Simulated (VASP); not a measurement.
# B18N18O (a cell with a defect) in VASP: notebook

B18N18O (a cell with a defect) is run at these levels: PBE; tasks: single point.

Program: VASP 6.6.1. These are calculated values, not measurements. Logs are shortened: lines on timing, memory, paths and dates and some standing lists are left out, and cuts for length are marked.

### Step 1. The cell of the first run

The cell holds a defect, 37 atoms: a = 7.465 Å, b = 7.465 Å, c = 6.495 Å, α = 90.00°, β = 90.00°, γ = 120.00°.

### Step 2. Single point, PBE

INCAR reads:

```
PREC = Accurate
ENCUT = 520
EDIFF = 1E-6
ISMEAR = -1
SIGMA = 0.01
LREAL = Auto
LASPH = T
NELM = 120
ALGO = Normal
ISIF = 2
LWAVE = F
LCHARG = F
GGA = PE
NBANDS = 99
NELECT = 152.0
GGA_COMPAT = F
```

KPOINTS reads:

```
regular mesh
0
Gamma
  1 1 1
```

POSCAR reads:

```
B18N18O
1.0
    7.4650312800      0.0000000000      0.0000000000
   -3.7325156400      6.4649067300      0.0000000000
    0.0000000000      0.0000000000      6.4954828800
B N O
18 18 1
Direct
    0.1285736264      0.2185440655      0.2455520289
    0.2153003533      0.1190529163      0.7438684836
    0.1292115898      0.5473599462      0.2489000479
    0.2147747756      0.4522605077      0.7943965207
    0.1264132652      0.8821090912      0.2375273753
    0.2125690385      0.7832884853      0.7625845671
    0.4625218846      0.2175975708      0.2126062104
    0.5439713911      0.1192620454      0.7367413768
    0.4725951399      0.5468098996      0.2969298874
    0.5398569765      0.4669912693      0.6982326155
    0.4621610861      0.8812541678      0.2330896760
    0.5416843626      0.7786774365      0.7868905352
    0.7940003552      0.2158140957      0.2264997118
    0.8784483405      0.1157962568      0.7577342733
    0.7911839275      0.5460145285      0.2115462430
    0.8776115957      0.4517797583      0.7561968973
    0.7915833303      0.8822747548      0.2294679283
    0.8791620586      0.7819011489      0.7596420607
    0.1018758095      0.2282787767      0.7635025897
    0.2381900978      0.1047520140      0.2349937685
    0.1006098037      0.5615937169      0.7762814702
    0.2369041283      0.4365660818      0.2671785966
    0.1029057999      0.8954914961      0.7524558359
    0.2380563987      0.7713458536      0.2464143205
    0.4336001526      0.2291078684      0.7154296433
    0.5720277117      0.1040415629      0.2182920079
    0.4300110062      0.5607203864      0.8288150549
    0.5728213564      0.4337946574      0.1916225511
    0.4346784430      0.8952008500      0.7609889967
    0.5728888421      0.7746917642      0.2313838752
    0.7678316452      0.2277601304      0.7441797768
    0.9053912937      0.1056534964      0.2349101719
    0.7704902247      0.5628291562      0.7517177845
    0.9060041371      0.4376089429      0.2269823549
    0.7671874019      0.8934636246      0.7674992132
    0.9038810802      0.7705790985      0.2291059845
    0.5320412439      0.5554118799      0.5049539904
```

Potentials or basis: VASP PAW PBE potentials, release 64 (B, N, O).

Command:

```sh
cat potpaw_PBE.64/B/POTCAR potpaw_PBE.64/N/POTCAR potpaw_PBE.64/O/POTCAR > POTCAR
mpirun -np 1 vasp_gam > vasp.out
```

OUTCAR:

```text
PREC = Accurate
   ENCUT = 520
   EDIFF = 1E-6
   ISMEAR = -1
   LREAL = Auto
   LASPH = T
   NELM = 120
   ISIF = 2
   GGA = PE
   NELECT = 152.0

 ion  position               nearest neighbor table
   1  0.129  0.219  0.246-  22 1.42  32 1.44  20 1.45
   2  0.215  0.119  0.744-  25 1.42  19 1.45  23 1.45
   3  0.129  0.547  0.249-  22 1.42  24 1.45  34 1.45
   4  0.215  0.452  0.794-  27 1.41  21 1.45  19 1.46
   5  0.126  0.882  0.238-  24 1.44  20 1.44  36 1.44
   6  0.213  0.783  0.763-  23 1.44  29 1.44  21 1.44
   7  0.463  0.218  0.213-  28 1.40  26 1.44  20 1.46
   8  0.544  0.119  0.737-  25 1.43  31 1.45  29 1.46
   9  0.473  0.547  0.297-  37 1.41  30 1.54  22 1.54  28 1.54
  10  0.540  0.467  0.698-  37 1.43  33 1.54  25 1.54  27 1.57
  11  0.462  0.881  0.233-  30 1.40  26 1.44  24 1.45
  12  0.542  0.779  0.787-  27 1.44  29 1.46  35 1.46
  13  0.794  0.216  0.226-  32 1.43  34 1.43  26 1.44
  14  0.878  0.116  0.758-  35 1.44  31 1.44  19 1.44
  15  0.791  0.546  0.212-  28 1.42  34 1.45  36 1.46
  16  0.878  0.452  0.756-  33 1.41  21 1.45  31 1.45
[... 18 lines left out ...]
  35  0.767  0.893  0.767-  14 1.44  18 1.45  12 1.46
  36  0.904  0.771  0.229-   5 1.44  17 1.45  15 1.46
  37  0.532  0.555  0.505-   9 1.41  10 1.43

  LATTYP: Found a hexagonal cell.
 ALAT       =     7.4650312800
 C/A-ratio  =     0.8701213212

  Lattice vectors:

 A1 = (   7.4650312800,   0.0000000000,   0.0000000000)
 A2 = (  -3.7325156400,   6.4649067300,   0.0000000000)
 A3 = (   0.0000000000,   0.0000000000,   6.4954828800)

Analysis of symmetry for initial positions (statically):
=====================================================================
 Subroutine PRICEL returns:
 Original cell was already a primitive cell.

 Routine SETGRP: Setting up the symmetry group for a
 hexagonal supercell.

 Subroutine GETGRP returns: Found  1 space group operations
 (whereof  1 operations were pure point group operations)
 out of a pool of 24 trial point group operations.

The static configuration has the point symmetry C_1 .

Analysis of symmetry for dynamics (positions and initial velocities):
=====================================================================
 Subroutine PRICEL returns:
 Original cell was already a primitive cell.

[... 152 lines left out ...]
   NELM   =    120;   NELMIN=  2; NELMDL= -5     # of ELM steps
   EDIFF  = 0.1E-05   stopping-criterion for ELM
   LREAL  =      T    real-space projection
   EDIFFG = 0.1E-04   stopping-criterion for IOM
   NSW    =      0    number of steps for IOM
   IBRION =     -1    ionic relax: 0-MD 1-quasi-New 2-CG
   NFREE  =      0    steps in history (QN), initial steepest desc. (CG)
   ISIF   =      2    stress and relaxation
   ISYM   =      2    0-nonsym 1-usesym 2-fastsym
   POTIM  = 0.5000    time-step for ionic-motion
   TEBEG  =    0.0;   TEEND  =   0.0 temperature during run
   PSTRESS=    0.0 pullay stress
   NELECT =     152.0000    total number of electrons
   NUPDOWN=      -1.0000    fix difference up-down
   EMIN   =  10.00;   EMAX   =-10.00  energy-range for DOS
   EFERMI =   0.00;   METHOD = LEGACY
   ISMEAR =    -1;   SIGMA  =   0.01  broadening in eV -4-tet -1-fermi 0-gaus
   EFERMI_NEDOS =   21; number of points for ismear=-14 and -15
   IALGO  =     38    algorithm
   IMIX   =      4    mixing-type and parameters
     AMIX     =   0.40;   BMIX     =  1.00
     AMIX_MAG =   1.60;   BMIX_MAG =  1.00
  volume/ion in A,a.u.               =       8.47        57.17
  Fermi-wavevector in a.u.,A,eV,Ry     =   1.286138  2.430448 22.506091  1.654151
  Thomas-Fermi vector in A             =   2.418230
   LORBIT       =      0    0 simple, 1 ext, 2 COOP (PROOUT), +10 PAW based schemes
   GGA     = PE    functional components
   LHFCALC =     F    Hartree Fock is set to
   AEXX    =    0.0000 exact exchange contribution
   IVDW    =     0    specifies the selected vdW correction
   LEPSILON=     F    determine dielectric tensor
   LRPA    =     F    only Hartree local field effects (RPA)
 non-spin polarized calculation
  energy-cutoff  :      520.00
  volume of cell :      313.48
 maximum number of plane-waves:      4207
 NGX is ok and might be reduce to    54

 number of electron     151.9999998 magnetization

 Free energy of the ion-electron system (eV)
  ---------------------------------------------------
  ext. energy  EPLUGINS =         0.00000000
  ---------------------------------------------------
  free energy    TOTEN  =      -308.33670248 eV

  energy without entropy =     -308.33670248  energy(sigma->0) =     -308.33670248

 E-fermi :   4.3421     XC(G=0): -10.5059

 val. band max:        4.0301049039   @ k =   0.0000   0.0000   0.0000
 cond. band min:       7.2200356744   @ k =   0.0000   0.0000   0.0000
 fundamental gap:      3.1899307706
 Fermi energy:         4.3421116865

 k-point     1 :       0.0000    0.0000    0.0000
  band No.  band energies     occupation
      1     -15.5892      2.00000
      2     -14.7573      2.00000
      3     -14.6676      2.00000
      4     -13.2957      2.00000
      5     -13.2412      2.00000
      6     -13.1845      2.00000
[... 80 lines left out ...]
     87      10.1437      0.00000
     88      10.2465      0.00000
 [bands above 88 left out]

------------------------ aborting loop because EDIFF is reached ----------------------------------------

  FORCE on cell =-STRESS in cart. coord.  units (eV):
  Direction    XX          YY          ZZ          XY          YZ          ZX
  --------------------------------------------------------------------------------------
  -------------------------------------------------------------------------------------
  Total       32.0667297     31.8088655     39.3843281      1.0503448      1.6050443     -2.2341941
  in kB      163.8928151    162.5748734    201.2930058      5.3683042      8.2033691    -11.4189495
  external PRESSURE =     175.9202314 kB  Pullay stress =       0.0000000 kB

 VOLUME and BASIS-vectors are now :
 -----------------------------------------------------------------------------
  energy-cutoff  :      520.00
  volume of cell :      313.48
      direct lattice vectors                 reciprocal lattice vectors
     7.465031280  0.000000000  0.000000000     0.133957912  0.077340636  0.000000000
    -3.732515640  6.464906730  0.000000000     0.000000000  0.154681273  0.000000000
     0.000000000  0.000000000  6.495482880     0.000000000  0.000000000  0.153953142

 POSITION                                       TOTAL-FORCE (eV/Angst)
 -----------------------------------------------------------------------------------
      0.14409      1.41287      1.59498         0.011256     -0.009927     -0.009211
      1.16286      0.76967      4.83179        -0.011085      0.018391      0.004085
     -1.07846      3.53863      1.61673         0.010716     -0.010863     -0.007555
     -0.08477      2.92382      5.15999        -0.019172      0.006321     -0.005575
     -2.34881      5.70275      1.54285         0.003510     -0.012964      0.002506
     -1.33680      5.06389      4.95336        -0.014829      0.020470      0.023683
[... 29 lines left out ...]
      3.87130      4.98172      1.48815         0.007374     -0.014240     -0.008835
      1.89862      3.59069      3.27992         0.089152     -0.104153     -0.009061
 -----------------------------------------------------------------------------------
    total drift:                                0.001564     -0.005370      0.004192

  FREE ENERGIE OF THE ION-ELECTRON SYSTEM (eV)
  ---------------------------------------------------
  free  energy   TOTEN  =      -308.3367024752 eV

  energy  without entropy=     -308.3367024752  energy(sigma->0) =     -308.33670248
```

It took 79 s on 1 thread of Intel Xeon (Emerald Rapids), shared host; peak memory 0.36 GiB.

Results:

| Item | Value |
| --- | --- |
| Free energy | -308.3367 eV |
| Largest force | 0.137 eV/Å |

Forces on the atoms (eV/Å):
```
B    0.011 -0.010 -0.009
B   -0.011  0.018  0.004
B    0.011 -0.011 -0.008
B   -0.019  0.006 -0.006
B    0.004 -0.013  0.003
B   -0.015  0.020  0.024
B    0.005 -0.008 -0.029
B   -0.005  0.030  0.032
B   -0.027  0.006 -0.096
B    0.012  0.007  0.042
B    0.009 -0.021  0.007
B   -0.020  0.060  0.092
B    0.009 -0.021  0.004
B   -0.007  0.023  0.003
B    0.004 -0.010 -0.034
B   -0.013  0.012 -0.002
B    0.006 -0.020  0.003
B   -0.016  0.020  0.004
N   -0.008  0.019 -0.016
N    0.008 -0.016 -0.016
N   -0.006  0.016  0.005
N    0.005 -0.014 -0.032
N   -0.017  0.014  0.008
N    0.008 -0.012  0.009
N   -0.004  0.018  0.031
N    0.003 -0.013 -0.005
N    0.006  0.020 -0.027
N    0.004 -0.022 -0.092
N   -0.007  0.018  0.075
N    0.000 -0.016  0.021
N   -0.006  0.015  0.005
N    0.003 -0.012  0.000
N   -0.013  0.006  0.002
N    0.004 -0.003 -0.007
N   -0.013  0.008  0.023
N    0.007 -0.014 -0.009
O    0.089 -0.104 -0.009
```

Caveat: the k points lie up to 0.97 Å⁻¹ apart, too coarse for converged energies, forces and pressures; the cell carries a net charge on a neutralising background, which shifts energy and pressure; the cell is charged against a uniform background, so pressure and absolute levels hang on convention.

### Step 3. Single point, PBE

INCAR reads:

```
PREC     = Accurate       # precision mode
ENCUT    = 520            # plane-wave cutoff, eV
EDIFF    = 1E-6           # SCF threshold, eV
ISMEAR   = -1             # smearing method
SIGMA    = 0.01           # smearing width, eV
LREAL    = Auto         
LASPH    = True           # aspherical terms in the spheres
NELM     = 120            # most SCF steps
ALGO     = Normal         # electronic algorithm
ISIF     = 2              # what is computed and relaxed
LWAVE    = False          # write WAVECAR
LCHARG   = False          # write CHGCAR
GGA      = PE             # functional
NBANDS   = 99             # bands
NELECT   = 152.0        
GGA_COMPAT= False
```

KPOINTS reads:

```
Automatic mesh
0
Gamma
  1 1 1
```

POSCAR reads:

```
B18N18O
1.0
    7.4650312800      0.0000000000      0.0000000000
   -3.7325156400      6.4649067300      0.0000000000
    0.0000000000      0.0000000000      6.4954828800
B N O
18 18 1
Direct
    0.1266950639      0.2332961732      0.2299417961
    0.2141655090      0.0981652213      0.7601881325
    0.1302350005      0.5675200205      0.2316003333
    0.2142510460      0.4343354231      0.7572879632
    0.1305799907      0.9045327712      0.2316908578
    0.2121761678      0.7652591455      0.7636628549
    0.4699658865      0.2610255755      0.2736038310
    0.5442200847      0.0990985681      0.7612390166
    0.4692970607      0.5561842034      0.2490212090
    0.5347106496      0.4254794562      0.6784790417
    0.4641656071      0.9037469903      0.2683999069
    0.5441859146      0.7632366879      0.7577082552
    0.7927048534      0.2352417542      0.2433578887
    0.8795980037      0.0989738950      0.7499028309
    0.7930772793      0.5672827394      0.1830347369
    0.8774163921      0.4337695990      0.7372260213
    0.7937268484      0.8991005196      0.2384252301
    0.8772603384      0.7617438589      0.7360967750
    0.1020878693      0.2102560883      0.7522122820
    0.2380217858      0.1240846981      0.2354026680
    0.1002823978      0.5438587356      0.7565686941
    0.2388754358      0.4551535115      0.2319057763
    0.1000737182      0.8746989301      0.7582404713
    0.2405890493      0.7908180603      0.2487471724
    0.4329361988      0.2051359835      0.7591629585
    0.5741931664      0.1284249000      0.2780287522
    0.4328982401      0.5460777931      0.7538612741
    0.5790762385      0.4602711415      0.1415714608
    0.4345232356      0.8763399437      0.7748052136
    0.5736320312      0.7868661084      0.2659151031
    0.7683477891      0.2101403867      0.7481352949
    0.9026614129      0.1218391901      0.2359983127
    0.7698521804      0.5439094711      0.7088333670
    0.9065763338      0.4567454912      0.2142394993
    0.7682202166      0.8765407200      0.7448382344
    0.9070898444      0.7911575857      0.2113862857
    0.4804873986      0.3985752784      0.4590012868
```

Potentials or basis: VASP PAW PBE potentials, release 64 (B, N, O).

Command:

```sh
cat potpaw_PBE.64/B/POTCAR potpaw_PBE.64/N/POTCAR potpaw_PBE.64/O/POTCAR > POTCAR
mpirun -np 1 vasp_gam > vasp.out
```

Run time: 56 s. Hardware: 1 thread of Intel Xeon 8481C, shared host; peak memory 0.36 GiB.

The run converged. Its results:

```
Free energy   : -308.1125 eV
Largest force : 0.063 eV/Å
```

Forces on the atoms (eV/Å):
```
B   -0.002  0.001 -0.004
B   -0.004  0.009  0.002
B    0.005 -0.002 -0.005
B    0.003 -0.004  0.003
B    0.005 -0.002 -0.006
B   -0.002  0.007  0.004
B    0.006 -0.018 -0.033
B    0.000  0.009  0.000
B   -0.003 -0.010  0.028
B    0.015  0.027  0.044
B    0.002 -0.005  0.005
B    0.002  0.003  0.007
B    0.006 -0.002  0.001
B    0.001  0.002  0.001
B    0.014  0.002 -0.015
B   -0.002 -0.004 -0.003
B    0.001 -0.003 -0.001
B   -0.004  0.003  0.000
N    0.000 -0.003  0.005
N    0.015  0.011  0.008
N    0.001 -0.007  0.001
N   -0.005  0.006 -0.017
N   -0.004 -0.004 -0.002
N   -0.001  0.002 -0.002
N    0.004 -0.010  0.025
N   -0.025  0.018  0.008
N    0.006  0.008  0.009
N    0.008 -0.013 -0.009
N    0.006 -0.006 -0.011
N   -0.007  0.000 -0.006
N    0.000  0.000  0.003
N   -0.002  0.003 -0.001
N   -0.007  0.001  0.012
N   -0.004  0.000  0.000
N    0.001 -0.001  0.003
N   -0.001  0.004 -0.005
O   -0.026 -0.023 -0.052
```

Levels at points of the mesh, in eV from the Fermi level:
| k point | band 73 | band 74 | band 75 | band 76 | band 77 | band 78 | band 79 | band 80 |
| --- | --- | --- | --- | --- | --- | --- | --- | --- |
| (0.00, 0.00, 0.00) | -1.45 | -1.34 | -1.09 | -0.32 | 3.21 | 3.48 | 3.94 | 4.05 |

Caveat: the k points lie up to 0.97 Å⁻¹ apart, too coarse for converged energies, forces and pressures; the cell carries a net charge on a neutralising background, which shifts energy and pressure; the cell is charged against a uniform background, so pressure and absolute levels hang on convention.

### Step 4. Single point, PBE

INCAR reads:

```
  PREC = Accurate
  ENCUT = 520
  EDIFF = 1E-6
  ISMEAR = -1
  SIGMA = 0.01
  LREAL = Auto
  LASPH = T
  NELM = 120
  ALGO = Normal
  ISIF = 2
  LWAVE = F
  LCHARG = F
  GGA = PE
  NBANDS = 99
  NELECT = 152.0
  GGA_COMPAT = F
```

KPOINTS is that of step 3.

POSCAR reads:

```
B18N18O
1.0
    7.4650312800      0.0000000000      0.0000000000
   -3.7325156400      6.4649067300      0.0000000000
    0.0000000000      0.0000000000      6.4954828800
B N O
18 18 1
Direct
    0.1280958499      0.2257299387      0.2316274291
    0.2159757679      0.1118357975      0.7585853263
    0.1299864453      0.5560964992      0.2352554888
    0.2162247058      0.4478476057      0.7781085861
    0.1288919924      0.8919994117      0.2328903067
    0.2135375449      0.7782079789      0.7657193610
    0.4660208466      0.2297327807      0.2071099293
    0.5453115195      0.1129620319      0.7566929343
    0.4684212345      0.5399760810      0.2900444870
    0.5355305086      0.4487381058      0.6907872875
    0.4634173577      0.8885484725      0.2554153449
    0.5448552117      0.7763057086      0.7788070715
    0.7948114692      0.2247099704      0.2298748265
    0.8809182537      0.1116387336      0.7532841038
    0.7926245389      0.5554347727      0.1936439558
    0.8783717582      0.4466206738      0.7422288826
    0.7920778703      0.8886904699      0.2450961737
    0.8790600491      0.7754099493      0.7451025720
    0.1035503285      0.2234290548      0.7597165740
    0.2401204554      0.1142871863      0.2242615410
    0.1015097177      0.5564971237      0.7642029225
    0.2372027920      0.4447671281      0.2406193702
    0.1022563789      0.8884774738      0.7568408832
    0.2395450147      0.7800179045      0.2474678218
    0.4345507897      0.2198040992      0.7520918907
    0.5727633996      0.1129583195      0.2344067451
    0.4343285061      0.5600110181      0.7981692964
    0.5774214720      0.4465120876      0.1574421823
    0.4355848238      0.8903987699      0.7751887108
    0.5737891789      0.7780774279      0.2734991428
    0.7694581242      0.2226442020      0.7454489665
    0.9043896145      0.1122585414      0.2380569741
    0.7709781979      0.5575942779      0.7229833542
    0.9069102412      0.4462500575      0.2146014431
    0.7691543090      0.8890572192      0.7555327434
    0.9054581477      0.7794267126      0.2245520505
    0.4808332234      0.4493291429      0.4820616200
```

Command:

```sh
cat potpaw_PBE.64/B/POTCAR potpaw_PBE.64/N/POTCAR potpaw_PBE.64/O/POTCAR > POTCAR
mpirun -np 1 vasp_gam > vasp.out
```

It took 54 s on 1 thread of Intel Xeon 8481C, shared host; peak memory 0.36 GiB.

It converged, with:

| Quantity | Value |
| --- | --- |
| Free energy | -308.2796 eV |
| Largest force | 0.191 eV/Å |

Forces in eV/Å, atoms in the order of the input:
```
B    0.028 -0.031 -0.005
B   -0.018  0.037 -0.013
B    0.017 -0.029  0.002
B   -0.019  0.024  0.048
B    0.014 -0.038 -0.006
B   -0.019  0.040 -0.001
B    0.031 -0.093 -0.165
B   -0.016  0.036 -0.021
B    0.010 -0.009  0.055
B   -0.002  0.057  0.078
B    0.017 -0.047 -0.034
B   -0.011  0.031  0.056
B    0.027 -0.034 -0.039
B   -0.011  0.027 -0.001
B    0.019 -0.029  0.009
B   -0.015  0.027 -0.001
B    0.022 -0.037  0.008
B   -0.011  0.029  0.014
N   -0.009  0.024  0.010
N    0.022 -0.022 -0.035
N   -0.009  0.017  0.011
N    0.011 -0.021  0.000
N   -0.012  0.022 -0.014
N    0.015 -0.029 -0.010
N   -0.006  0.030 -0.018
N    0.011 -0.034 -0.107
N    0.002  0.032  0.085
N    0.012 -0.023  0.015
N   -0.008  0.023 -0.008
N    0.011 -0.035  0.012
N   -0.014  0.025 -0.019
N    0.016 -0.024 -0.005
N   -0.028  0.024  0.021
N    0.015 -0.027 -0.009
N   -0.015  0.026  0.019
N    0.012 -0.030  0.027
O   -0.092  0.062  0.039
```

Levels at points of the mesh, in eV from the Fermi level:
```tsv
k point	band 72	band 73	band 74	band 75	band 76	band 77	band 78	band 79	band 80	band 81
(0.00, 0.00, 0.00)	-1.63	-1.57	-1.37	-1.14	-0.24	2.99	3.30	3.70	3.88	4.02
```

Caveat: the k points lie up to 0.97 Å⁻¹ apart, too coarse for converged energies, forces and pressures; the cell carries a net charge on a neutralising background, which shifts energy and pressure; the cell is charged against a uniform background, so pressure and absolute levels hang on convention.
